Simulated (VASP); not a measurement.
Runs of VASP 6.6.1 on CuO. The structure is that of space group P4_2/mmc (No. 131), or close to it. The cells are those of the table. 

```csv
level,potentials or basis,U,cell,cutoff (eV),gap on the mesh (eV),pressure (GPa)
PBE,"VASP PAW PBE potentials, release 64 (Cu_sv_GW, O_h)",-,"a = 2.900, b = 2.900, c = 5.145 Å, 4 atoms",1340,none,(a)
LDA+U,"VASP PAW LDA potentials, release 64 (Cu_sv_GW, O)",Cu d U = 4.5 eV,"a = 2.862, b = 2.862, c = 5.074 Å, 4 atoms",820,none,-2.9
LDA+U,"VASP PAW LDA potentials, release 64 (Cu_sv_GW, O)",Cu d U = 5.3 eV,"a = 2.864, b = 2.864, c = 5.079 Å, 4 atoms",820,none,-3.6
r2SCAN+D3(BJ),"VASP PAW PBE potentials, release 64 (Cu_sv_GW, O)",-,"a = 2.875, b = 2.875, c = 5.125 Å, 4 atoms",900,none,-0.2
```

Alike in all rows: task single point; no spin polarisation; k mesh 8 × 8 × 6; smearing fermi-dirac 0.05 eV.

Problem. Fill in the values left out.

Solution. (a) 4.9.

Caveats: semilocal functionals often make such compounds metallic where correlation or magnetic order opens a gap, which also shifts bond lengths (at least some runs); U without spin polarisation on a metal has little footing (at least some runs); the cell stands under pressure (at least some runs); the cell stands under tension (at least some runs); the PAW data sets were made with another functional, which shifts forces and pressure a little (at least some runs).

A gap of «none» marks levels without a gap at the run's occupations.

Wall time of the runs with 4 atoms in the input: LDA+U single point (2 runs), 3 to 3.9 min each; PBE single point, 7 min; r2SCAN+D3(BJ) single point, 13 min. They ran on one MPI rank of AMD EPYC 7R43 (Zen 3) or Intel Xeon Platinum 8259CL (Skylake/Cascade Lake). Launch command: `mpirun -np 1 vasp_std > vasp.out`. Each time covers all that its run computed. The hosts were shared with other jobs.
